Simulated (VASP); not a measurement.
Al2SiF2:

```xyz
5
Lattice="3.1690 0.0000 0.0000 0.0000 3.1690 0.0000 0.0000 0.0000 6.8426" Properties=species:S:1:pos:R:3 pbc="T T T"
Al    1.5845    1.5845    0.0000
Al    0.0000    0.0000    3.4213
Si    1.5845    1.5845    3.4213
F     0.0000    0.0000    1.8132
F     0.0000    0.0000    5.0293
```

The cell was generated, and may not be a known phase.

* Program: VASP 6.6.1
* Task: relaxation of cell and atoms
* Functional: PBE
* Potentials or basis: VASP PAW PBE potentials, release 64 (Al, Si, F)
* Cutoff: 600 eV
* k mesh: 4 × 4 × 2
* Occupations: gaussian, width 0.15 eV
* Spin: no spin polarisation

At the start: pressure 37.2 GPa; volume 13.74 Å³/atom.

**Question.** Where does the relaxation end?

**Answer.** Over 16 steps the energy falls by 774.6 meV/atom and the volume is 16.20 Å³/atom (+17.9 %); space group P4/mmm (No. 123, to 0.1 Å) before and after.

The path:
| step | energy change (eV) | largest force (eV/Å) | pressure (GPa) | volume (Å³) |
| --- | --- | --- | --- | --- |
| 1 | 0.0000 | 4.8293 | 37.15 | 68.72 |
| 2 | -1.6959 | 0.9179 | -7.24 | 105.53 |
| 3 | -2.2422 | 0.4460 | 1.46 | 88.43 |
| 4 | -2.6105 | 0.1234 | -1.08 | 91.89 |
| 5 | -2.9075 | 1.6803 | -2.21 | 97.40 |
| 6 | -3.2057 | 1.7794 | -3.61 | 96.62 |
| 7 | -3.3307 | 1.8373 | -3.77 | 94.47 |
| 8 | -3.3484 | 1.9608 | -3.94 | 95.34 |
| 9 | -3.6469 | 0.2416 | -5.27 | 91.39 |
| 10 | -3.6832 | 0.7228 | -5.39 | 89.30 |
| 11 | -3.8153 | 0.4045 | -1.01 | 83.30 |
| 12 | -3.8229 | 0.3145 | 0.39 | 81.69 |
| 13 | -3.8630 | 0.2361 | 0.02 | 81.40 |
| 14 | -3.8717 | 0.1917 | -0.16 | 81.16 |
| 15 | -3.8717 | 0.1935 | -0.15 | 81.17 |
| 16 | -3.8730 | 0.0205 | 0.32 | 81.02 |

Final structure:
```yaml
crystal:
  lattice:
    - [3.74957, 0.00000, 0.00000]
    - [0.00000, 3.74957, 0.00000]
    - [0.00000, 0.00000, 5.76291]
  atoms:
    - { symbol: Al, position: [0.50000, 0.50000, 0.00000] }
    - { symbol: Al, position: [0.00000, 0.00000, 0.50000] }
    - { symbol: Si, position: [0.50000, 0.50000, 0.50000] }
    - { symbol: F, position: [0.00000, 0.00000, 0.19834] }
    - { symbol: F, position: [0.00000, 0.00000, 0.80166] }
```

Caveat: the k points lie up to 0.55 Å⁻¹ apart in the final cell, too coarse for converged energies and pressures of a metal; the volume moved by over 15 % at a fixed basis, so the end points are rough.

The PBE cell relaxation behind this (5 atoms in its input) took 4.1 min of wall time on one MPI rank of Intel Xeon (Emerald Rapids). Command: `mpirun -np 1 vasp_std > vasp.out`. The host was shared with other jobs, which can slow a run.
